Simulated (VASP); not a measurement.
**Li2Zr2O3: single point with PBE**

Crystal: Li2Zr2O3.

```
Li Zr O
1.0
     2.89519    1.67154    4.53066
    -2.89519    1.67154    4.53066
     0.00000   -3.34307    4.53066
Li Zr O
2 2 3
Direct
  0.00000 0.00000 0.00000
  0.50000 0.50000 0.50000
  0.25760 0.25760 0.25760
  0.74240 0.74240 0.74240
  0.50000 0.50000 0.00000
  0.00000 0.50000 0.50000
  0.50000 0.00000 0.50000
```

| Quantity | Value |
| --- | --- |
| Program | VASP 6.6.1 |
| Task | single point |
| Functional | PBE |
| Potentials or basis | VASP PAW PBE potentials, release 64 (Li_sv, Zr_sv, O) |
| Cutoff | 750 eV |
| k mesh | 3 × 3 × 3 |
| Occupations | gaussian, width 0.15 eV |
| Spin | no spin polarisation |
| Dipole correction | no |
| Further INCAR settings | ALGO = Normal; EDIFF = 1e-06; NBANDS = 33 |

```json
{
 "Pressure": "0.2 GPa",
 "Largest force": "0.066 eV/Å",
 "Band gap on the k mesh": "zero (bands 24 and 25 overlap by 0.50 eV)"
}
```

Forces in eV/Å, atoms in the order of the input:
```
Li   0.000  0.000  0.000
Li   0.000  0.000  0.000
Zr   0.000  0.000 -0.066
Zr   0.000  0.000  0.066
O    0.000  0.000  0.000
O    0.000  0.000  0.000
O    0.000  0.000  0.000
```

Stress tensor (GPa, compression positive):
```
 0.39  0.00  0.00
 0.00  0.39  0.00
 0.00  0.00 -0.10
```

Levels at points of the mesh, in eV from the Fermi level:
| k point | band 21 | band 22 | band 23 | band 24 | band 25 | band 26 | band 27 | band 28 |
| --- | --- | --- | --- | --- | --- | --- | --- | --- |
| (0.00, 0.00, 0.00) | -4.23 | -3.79 | -2.23 | 0.52 | 0.52 | 1.02 | 1.02 | 1.05 |

It took 87 s on 1 thread of Intel Xeon 8481C, on a shared host, peak memory 0.36 GiB.

Caveat: the k points lie up to 0.45 Å⁻¹ apart, too coarse for converged energies and pressures of a metal.
